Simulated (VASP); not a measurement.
# SnBi2O5 (R-3m) in VASP: single point with PBE

Aim: the single point of SnBi2O5 with PBE.

Everything below comes from runs of VASP 6.6.1. Logs are shortened: lines on timing, memory, paths and dates and some standing lists are left out, and cuts for length are marked.

### 1 The cell of the first run

The structure is trigonal, space group R-3m (No. 166). Conventional cell: a = 6.370 Å, b = 6.370 Å, c = 14.160 Å, α = 90.00°, β = 90.00°, γ = 120.00°. Sn (site symmetry -3m) has 12 O at 2.99 to 3.74 Å and 8 Bi at 3.42 to 3.90 Å within 4.0 Å. Within 2.7 Å of Bi (site symmetry 3m) lie 4 O at 2.00 to 2.12 Å. O (site symmetry 3m) has 1 Bi at 2.00 Å within 2.7 Å. Within 2.8 Å of O (site symmetry 2/m) lie 2 Bi at 2.12 Å.

The cell was generated, and may not be a known phase.

### 2 Single point, PBE

INCAR

```
ALGO = Normal
EDIFF = 1E-6
ENCUT = 600
GGA = PE
GGA_COMPAT = F
ISIF = 2
ISMEAR = 0
LASPH = T
LCHARG = F
LREAL = F
LWAVE = F
NBANDS = 47
NELM = 120
PREC = Accurate
SIGMA = 0.15
```

KPOINTS

```
k-points
0
Gamma
  3 3 3
```

POSCAR

```
SnBi2O5
1.0
    3.1852258427      1.8389909977      4.7199549297
   -3.1852258427      1.8389909977      4.7199549297
    0.0000000000     -3.6779819954      4.7199549297
Sn Bi O
1 2 5
Direct
    0.5000000000      0.5000000000      0.5000000000
    0.7415609568      0.7415609568      0.7415609568
    0.2584390432      0.2584390432      0.2584390432
    0.1170931699      0.1170931699      0.1170931699
    0.8829068301      0.8829068301      0.8829068301
    0.5000000000      0.5000000000      0.0000000000
    0.0000000000      0.5000000000      0.5000000000
    0.5000000000      0.0000000000      0.5000000000
```

Potentials or basis: VASP PAW PBE potentials, release 64 (Sn_d, Bi_d, O).

Started as:

```sh
cat potpaw_PBE.64/Sn_d/POTCAR potpaw_PBE.64/Bi_d/POTCAR potpaw_PBE.64/O/POTCAR > POTCAR
mpirun -np 1 vasp_std > vasp.out
```

OUTCAR:

```text
EDIFF = 1E-6
   ENCUT = 600
   GGA = PE
   ISIF = 2
   ISMEAR = 0
   LASPH = T
   LREAL = F
   NELM = 120
   PREC = Accurate

 ion  position               nearest neighbor table
   1  0.500  0.500  0.500-   2 3.42   3 3.42
   2  0.742  0.742  0.742-   5 2.00   6 2.12   7 2.12   8 2.12   1 3.42
   3  0.258  0.258  0.258-   4 2.00   6 2.12   7 2.12   8 2.12   1 3.42
   4  0.117  0.117  0.117-   3 2.00
   5  0.883  0.883  0.883-   2 2.00
   6  0.500  0.500  0.000-   2 2.12   3 2.12
   7  0.000  0.500  0.500-   2 2.12   3 2.12
   8  0.500  0.000  0.500-   2 2.12   3 2.12

  LATTYP: Found a trigonal (rhomboedric) cell.
 ALAT       =     5.9837718955
 COS(alpha) =     0.4332906244

  Lattice vectors:

 A1 = (   3.1852258427,   1.8389909977,   4.7199549297)
 A2 = (  -3.1852258427,   1.8389909977,   4.7199549297)
 A3 = (   0.0000000000,  -3.6779819954,   4.7199549297)

Analysis of symmetry for initial positions (statically):
=====================================================================
 Subroutine PRICEL returns:
 Original cell was already a primitive cell.

 Routine SETGRP: Setting up the symmetry group for a
 trigonal (rhombohedral) supercell.

 Subroutine GETGRP returns: Found 12 space group operations
 (whereof 12 operations were pure point group operations)
 out of a pool of 12 trial point group operations.

The static configuration has the point symmetry D_3d.

Analysis of symmetry for dynamics (positions and initial velocities):
=====================================================================
 Subroutine PRICEL returns:
 Original cell was already a primitive cell.

 Routine SETGRP: Setting up the symmetry group for a
 trigonal (rhombohedral) supercell.

 Subroutine GETGRP returns: Found 12 space group operations
 (whereof 12 operations were pure point group operations)
 out of a pool of 12 trial point group operations.

The dynamic configuration has the point symmetry D_3d.

 Subroutine INISYM returns: Found 12 space group operations
 (whereof 12 operations are pure point group operations),
 and found     1 'primitive' translations

----------------------------------------------------------------------------------------

                                     Primitive cell

  volume of cell :     165.8857

  direct lattice vectors                    reciprocal lattice vectors
     3.185225843  1.838990998  4.719954930     0.156974740  0.090629409  0.070622143
    -3.185225843  1.838990998  4.719954930    -0.156974740  0.090629409  0.070622143
     0.000000000 -3.677981995  4.719954930     0.000000000 -0.181258817  0.070622143

  length of vectors
     5.983771895  5.983771895  5.983771895     0.194530836  0.194530836  0.194530836

  position of ions in fractional coordinates (direct lattice)
     0.500000000  0.500000000  0.500000000
     0.741560957  0.741560957  0.741560957
     0.258439043  0.258439043  0.258439043
     0.117093170  0.117093170  0.117093170
     0.882906830  0.882906830  0.882906830
     0.500000000  0.500000000  1.000000000
     0.000000000  0.500000000  0.500000000
     0.500000000  0.000000000  0.500000000

  ion indices of the primitive-cell ions
   primitive index   ion index
                 1           1
                 2           2
                 3           3
                 4           4
                 5           5
                 6           6
                 7           7
                 8           8

----------------------------------------------------------------------------------------

 KPOINTS: k-points

Automatic generation of k-mesh.
 Grid dimensions read from file:
 generate k-points for:    3    3    3

 Generating k-lattice:

  Cartesian coordinates                     Fractional coordinates (reciprocal lattice)
     0.052324913  0.030209803  0.023540714     0.333333333  0.000000000  0.000000000
    -0.052324913  0.030209803  0.023540714     0.000000000  0.333333333  0.000000000
     0.000000000 -0.060419606  0.023540714     0.000000000  0.000000000  0.333333333

  Length of vectors
     0.064843612  0.064843612  0.064843612

  Shift w.r.t. Gamma in fractional coordinates (k-lattice)
     0.000000000  0.000000000  0.000000000

 Subroutine IBZKPT returns following result:
 ===========================================

 Found      6 irreducible k-points:

 Following reciprocal coordinates:
            Coordinates               Weight
  0.000000  0.000000  0.000000      1.000000
  0.333333  0.000000 -0.000000      6.000000
  0.333333  0.333333 -0.000000      6.000000
 -0.333333  0.333333  0.000000      6.000000
  0.333333  0.333333  0.333333      2.000000
 -0.333333  0.333333  0.333333      6.000000
   k-points           NKPTS =      6   k-points in BZ     NKDIM =      6   number of bands    NBANDS=     47
   number of dos      NEDOS =    301   number of ions     NIONS =      8
   total plane-waves  NPLWV = 110592
   dimension x,y,z NGX =    48 NGY =   48 NGZ =   48
   dimension x,y,z NGXF=    96 NGYF=   96 NGZF=   96
   ions per type =               1   2   5
   NGX,Y,Z   is equivalent  to a cutoff of  13.34, 13.34, 13.34 a.u.
   NGXF,Y,Z  is equivalent  to a cutoff of  26.67, 26.67, 26.67 a.u.
 SYSTEM =  unknown system
   PREC   = accura    normal or accurate (medium, high low for compatibility)
   ISTART =      0    job   : 0-new  1-cont  2-samecut
   ICHARG =      2    charge: 1-file 2-atom 10-const
   ISPIN  =      1    spin polarized calculation?
   LNONCOLLINEAR =      F non collinear calculations
   LSORBIT =      F    spin-orbit coupling
   LASPH  =      T    aspherical Exc in radial PAW
   ENCUT  =  600.0 eV  44.10 Ry    6.64 a.u.  11.95 11.95 11.95*2*pi/ulx,y,z
   NELM   =    120;   NELMIN=  2; NELMDL= -5     # of ELM steps
   EDIFF  = 0.1E-05   stopping-criterion for ELM
   LREAL  =      F    real-space projection
   EDIFFG = 0.1E-04   stopping-criterion for IOM
   NSW    =      0    number of steps for IOM
   IBRION =     -1    ionic relax: 0-MD 1-quasi-New 2-CG
   NFREE  =      0    steps in history (QN), initial steepest desc. (CG)
   ISIF   =      2    stress and relaxation
   ISYM   =      2    0-nonsym 1-usesym 2-fastsym
   POTIM  = 0.5000    time-step for ionic-motion
   TEBEG  =    0.0;   TEEND  =   0.0 temperature during run
   PSTRESS=    0.0 pullay stress
   NELECT =      74.0000    total number of electrons
   NUPDOWN=      -1.0000    fix difference up-down
   EMIN   =  10.00;   EMAX   =-10.00  energy-range for DOS
   EFERMI =   0.00;   METHOD = LEGACY
   ISMEAR =     0;   SIGMA  =   0.15  broadening in eV -4-tet -1-fermi 0-gaus
   EFERMI_NEDOS =   21; number of points for ismear=-14 and -15
   IALGO  =     38    algorithm
   IMIX   =      4    mixing-type and parameters
     AMIX     =   0.40;   BMIX     =  1.00
     AMIX_MAG =   1.60;   BMIX_MAG =  1.00
  volume/ion in A,a.u.               =      20.74       139.93
  Fermi-wavevector in a.u.,A,eV,Ry     =   1.250880  2.363821 21.289057  1.564702
  Thomas-Fermi vector in A             =   2.384854
   LORBIT       =      0    0 simple, 1 ext, 2 COOP (PROOUT), +10 PAW based schemes
   GGA     = PE    functional components
   LHFCALC =     F    Hartree Fock is set to
   AEXX    =    0.0000 exact exchange contribution
   IVDW    =     0    specifies the selected vdW correction
   LEPSILON=     F    determine dielectric tensor
   LRPA    =     F    only Hartree local field effects (RPA)
 non-spin polarized calculation
 Gauss-broadening in eV      SIGMA  =   0.15
  energy-cutoff  :      600.00
  volume of cell :      165.89
 maximum number of plane-waves:      5549
   NGX = 23   NGY = 23   NGZ = 23

 number of electron      74.0000008 magnetization

 Free energy of the ion-electron system (eV)
  ---------------------------------------------------
  ext. energy  EPLUGINS =         0.00000000
  ---------------------------------------------------
  free energy    TOTEN  =       -39.61840507 eV

  energy without entropy =      -39.58323122  energy(sigma->0) =      -39.60081814

 E-fermi :   3.3189     XC(G=0):  -8.9601

 val. band max:        3.2800345751   @ k =  -0.3333   0.3333   0.0000
 cond. band min:       3.3578037461   @ k =  -0.3333   0.3333   0.0000
 fundamental gap:      0.0777691710
 Fermi energy:         3.3189150806

 k-point     1 :       0.0000    0.0000    0.0000
  band No.  band energies     occupation
      1     -19.7888      2.00000
      2     -19.7888      2.00000
      3     -19.6527      2.00000
      4     -19.6412      2.00000
      5     -19.6055      2.00000
      6     -19.6055      2.00000
[... 39 lines left out ...]
     46       9.6014      0.00000
     47      11.4579      0.00000

 k-point     2 :       0.3333    0.0000   -0.0000
  band No.  band energies     occupation
      1     -19.7860      2.00000
      2     -19.7412      2.00000
      3     -19.6603      2.00000
      4     -19.6346      2.00000
      5     -19.6085      2.00000
      6     -19.6052      2.00000
[... 39 lines left out ...]
     46       9.0393      0.00000
     47      10.4816      0.00000

 k-point     3 :       0.3333    0.3333   -0.0000
  band No.  band energies     occupation
      1     -19.7823      2.00000
      2     -19.7426      2.00000
      3     -19.6621      2.00000
      4     -19.6366      2.00000
      5     -19.6080      2.00000
      6     -19.6065      2.00000
[... 39 lines left out ...]
     46       9.1538      0.00000
     47      10.4943      0.00000

 k-point     4 :      -0.3333    0.3333    0.0000
  band No.  band energies     occupation
      1     -19.7830      2.00000
      2     -19.6838      2.00000
      3     -19.6794      2.00000
      4     -19.6558      2.00000
      5     -19.6277      2.00000
      6     -19.6063      2.00000
[... 39 lines left out ...]
     46       9.1976      0.00000
     47      10.0322      0.00000

 k-point     5 :       0.3333    0.3333    0.3333
  band No.  band energies     occupation
      1     -19.7789      2.00000
      2     -19.7789      2.00000
      3     -19.6648      2.00000
      4     -19.6320      2.00000
      5     -19.6058      2.00000
      6     -19.6058      2.00000
[... 39 lines left out ...]
     46       8.9033      0.00000
     47      10.3192      0.00000

 k-point     6 :      -0.3333    0.3333    0.3333
  band No.  band energies     occupation
      1     -19.7792      2.00000
      2     -19.7374      2.00000
      3     -19.6611      2.00000
      4     -19.6434      2.00000
      5     -19.6057      2.00000
      6     -19.6051      2.00000
[... 39 lines left out ...]
     46       9.7599      0.00000
     47      10.7036      0.00000

------------------------ aborting loop because EDIFF is reached ----------------------------------------

  FORCE on cell =-STRESS in cart. coord.  units (eV):
  Direction    XX          YY          ZZ          XY          YZ          ZX
  --------------------------------------------------------------------------------------
  -------------------------------------------------------------------------------------
  Total        0.2694376      0.2694376      0.0345998      0.0000000      0.0000000      0.0000000
  in kB        2.6023153      2.6023153      0.3341761      0.0000000      0.0000000      0.0000000
  external PRESSURE =       1.8462689 kB  Pullay stress =       0.0000000 kB

 VOLUME and BASIS-vectors are now :
 -----------------------------------------------------------------------------
  energy-cutoff  :      600.00
  volume of cell :      165.89
      direct lattice vectors                 reciprocal lattice vectors
     3.185225843  1.838990998  4.719954930     0.156974740  0.090629409  0.070622143
    -3.185225843  1.838990998  4.719954930    -0.156974740  0.090629409  0.070622143
     0.000000000 -3.677981995  4.719954930     0.000000000 -0.181258817  0.070622143

 POSITION                                       TOTAL-FORCE (eV/Angst)
 -----------------------------------------------------------------------------------
      0.00000      0.00000      7.07993         0.000000      0.000000      0.000000
      0.00000      0.00000     10.50040        -0.000000      0.000000      0.005587
      0.00000      0.00000      3.65946        -0.000000      0.000000     -0.005587
      0.00000      0.00000      1.65802        -0.000000      0.000000     -0.068116
      0.00000      0.00000     12.50184        -0.000000     -0.000000      0.068116
      0.00000      1.83899      4.71995         0.000000      0.000000      0.000000
     -1.59261     -0.91950      4.71995        -0.000000      0.000000      0.000000
      1.59261     -0.91950      4.71995        -0.000000      0.000000      0.000000
 -----------------------------------------------------------------------------------
    total drift:                                0.000000      0.000000     -0.000000

  FREE ENERGIE OF THE ION-ELECTRON SYSTEM (eV)
  ---------------------------------------------------
  free  energy   TOTEN  =       -39.6184050727 eV

  energy  without entropy=      -39.5832312173  energy(sigma->0) =      -39.60081814
```

It took 66 s on 1 thread of Intel Xeon 8481C, shared host; peak memory 0.34 GiB.

Results:

- Free energy: -39.6184 eV
- Pressure: 0.2 GPa
- Largest force: 0.068 eV/Å
- Band gap on the k mesh: 0.08 eV

Forces on the atoms (eV/Å):
```
Sn   0.000  0.000  0.000
Bi   0.000  0.000  0.006
Bi   0.000  0.000 -0.006
O    0.000  0.000 -0.068
O    0.000  0.000  0.068
O    0.000  0.000  0.000
O    0.000  0.000  0.000
O    0.000  0.000  0.000
```

Stress tensor (GPa, compression positive):
```
0.26 0.00 0.00
0.00 0.26 0.00
0.00 0.00 0.03
```

Caveat: spin-orbit coupling is left out, which moves the levels of the heavy elements.
